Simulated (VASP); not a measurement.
TaC:

```
Ta C
1.0
     0.00000    2.25225    2.25225
     2.25225    0.00000    2.25225
     2.25225    2.25225    0.00000
Ta C
1 1
Direct
  0.00000 0.00000 0.00000
  0.50000 0.50000 0.50000
```

Base run:

| Property | Result |
| --- | --- |
| Program | VASP 6.6.1 |
| Functional | revPBE |
| Potentials or basis | VASP PAW PBE potentials, release 64 (Ta_pv, C) |
| Cutoff | 600 eV |
| k mesh | 10 × 10 × 10 |
| Occupations | fermi-dirac, width 0.05 eV |
| Spin | no spin polarisation |

Its results: band gap on the k mesh zero (an odd number of electrons rules out a gap without spin polarisation); pressure -2.7 GPa.

The run is repeated on the same cell with these changes: functional from revPBE to LDA; potentials or basis from VASP PAW PBE potentials, release 64 (Ta_pv, C) to VASP PAW LDA potentials, release 64 (Ta_pv, C). What comes out?

Band gap on the k mesh zero (an odd number of electrons rules out a gap without spin polarisation); pressure -18.0 GPa.

Caveats: spin-orbit coupling is left out, which moves the levels of the heavy elements; the PAW data sets were made with another functional, which shifts forces and pressure a little (at least some runs); the cell stands under tension (at least some runs).

Wall times with 2 atoms in the input: revPBE single point, 11 s on one MPI rank of Intel Xeon Platinum 8488C (Sapphire Rapids); LDA single point, 25 s on one MPI rank of Intel Xeon Platinum 8375C (Ice Lake). Launch command: `mpirun -np 1 vasp_std > vasp.out`. The times give a sense of scale, and aren't a controlled comparison. The hosts were shared with other jobs.
